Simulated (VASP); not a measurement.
Input of a VASP 6.6.1 run:

File INCAR:

```
  PREC = Accurate
  ENCUT = 520
  EDIFF = 1E-6
  ISMEAR = 0
  SIGMA = 0.05
  LREAL = F
  LASPH = T
  NELM = 200
  ALGO = Normal
  ISIF = 2
  LWAVE = F
  LCHARG = F
  ISPIN = 2
  MAGMOM = 0 0 0 1
  LORBIT = 11
  LMAXMIX = 4
  LDIPOL = T
  IDIPOL = 3
  DIPOL = 0.5 0.5 0.282
  GGA = PE
  IVDW = 12
  NBANDS = 24
  GGA_COMPAT = F
  NELMDL = -8
```

File KPOINTS:

```
Automatic mesh
0
Gamma
  9 9 1
```

Contents of POSCAR:

```
HfHO2
1.0
    3.2429183338      0.0000000000      0.0000000000
   -1.6214591669      2.8084496594      0.0000000000
    0.0000000000      0.0000000000     18.9470812416
Hf O H
1 2 1
Direct
    0.0000000000      0.0000000000      0.2624964002
    0.3333333333      0.6666666667      0.3138784896
    0.6666666667      0.3333333333      0.2111143109
    0.8888888889      0.1111111111      0.3392122069
```

Potentials or basis: VASP PAW PBE potentials, release 64 (Hf_pv, O, H).

Run with:

```console
$ cat potpaw_PBE.64/Hf_pv/POTCAR potpaw_PBE.64/O/POTCAR potpaw_PBE.64/H/POTCAR > POTCAR
$ mpirun -np 1 vasp_std > vasp.out
```

**Question.** Predict the dispersion energy per atom.

**Answer.** -0.101 eV.

**Question.** What does it give for the net moment?

**Answer.** 0.09 μB per cell.

Forces on the atoms (eV/Å):
```
Hf   1.905 -1.100 -6.324
O   -0.463  0.267  1.585
O    0.350 -0.202  0.572
H   -1.791  1.034  4.166
```

Time and hardware: the PBE+D3(BJ) single point behind this (4 atoms in its input) took 9.7 min of wall time on one MPI rank of virtual AMD Turin. The host was shared with other jobs.
